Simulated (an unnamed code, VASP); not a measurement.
# Two plane-wave programs on NaTi2Pt3

```
Na Ti Pt
1.0
     4.48977    0.00000    0.00000
    -2.24489    3.88826    0.00000
     0.00000    0.00000    5.91164
Na Ti Pt
1 2 3
Direct
  0.00000 0.00000 0.00000
  0.66667 0.33333 0.31960
  0.33333 0.66667 0.68040
  0.33333 0.66667 0.24902
  0.00000 0.00000 0.50000
  0.66667 0.33333 0.75098
```

Alike in both runs: functional PBE; k mesh 12 × 12 × 6; occupations gaussian, width 0.1 eV; no spin polarisation.

The unnamed code relaxed the structure, and its values are those at the end. VASP's run is a single point on that final structure, the one shown.

|  | VASP | unnamed code |
| --- | --- | --- |
| version | VASP 6.6.1 | unnamed code |
| potentials or method | VASP PAW PBE potentials, release 64 (Na_pv, Ti_sv, Pt) | scalar-relativistic, plane waves, PAW |
| plane-wave cutoff (eV) | 520 | 420 |
| valence electrons in the cell | 61 | 87 |

The unnamed code gave:

| Quantity | Value |
| --- | --- |
| gap on the k mesh at the Fermi level (eV) | none |
| pressure (GPa) | 0.0 |

**Question.** What did VASP give for the same quantities?

**Answer.** gap on the k mesh at the Fermi level (eV): none; pressure (GPa): -0.1.

A gap of «none» marks a metal or a gap that the smearing closes. VASP's potentials hold 61 valence electrons a cell and the unnamed code's 87, so a difference there can come from the potentials and not from the codes.

Neither program's run includes spin-orbit coupling.

Time and hardware:

- unnamed code: 277 s of wall time on 1 thread of an Arm Neoverse N1, started by `dft run input.yaml --threads 1 --pin off --max-ram 2560MiB --backend cpu --events-out ev --progress --plain --runs-dir out`.

Each time is that of a single run on a host shared with other jobs, which can slow it. The unnamed code's time covers its whole relaxation, of 5 steps. The unnamed code was a development build. These times show the scale of the cost.
